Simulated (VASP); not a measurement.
Input of a VASP 6.6.1 run:

The input INCAR:

```
SYSTEM = ZrS2
PREC = Accurate
ENCUT = 520
EDIFF = 1E-7
ISMEAR = -1
SIGMA = 0.02
LREAL = .FALSE.
LASPH = .TRUE.
NELM = 100
ALGO = Normal
ISIF = 2
LWAVE = .FALSE.
LCHARG = .FALSE.
GGA = PE
NBANDS = 19
```

The input KPOINTS:

```
Automatic mesh
0
G
  8 8 8
  0 0 0
```

File POSCAR:

```
ZrS2
1.0
    1.9465146921      1.0620117005      5.9893517699
   -1.9465146921      1.0620117005      5.9893517699
    0.0000000000     -2.1240234010      5.9893517699
Zr S
1 2
Direct
    0.0000000000      0.0000000000      0.0000000000
    0.2595893325      0.2595893325      0.2485137548
    0.7404106675      0.7404106675      0.7514862452
```

Potentials or basis: VASP PAW PBE potentials, release 64 (Zr_sv, S).

The run is started by

```bash
$ cat potpaw_PBE.64/Zr_sv/POTCAR potpaw_PBE.64/S/POTCAR > POTCAR
$ mpirun -np 1 vasp_std > vasp.out
```

(1) Predict the pressure.

(2) Predict the largest force.

(3) What does it give for the band gap on the k mesh?

Results:

(1) -1.6 GPa.

(2) 0.025 eV/Å.

(3) 0.94 eV, indirect (least direct gap 1.23 eV).

Caveat: the cell differs from its parent crystal (uniaxial x strain +5.8%).

The PBE single point behind this (3 atoms in its input) needed 3.4 min of wall time on one MPI rank of Intel Xeon 6975P-C (Granite Rapids). The host was shared with other jobs.
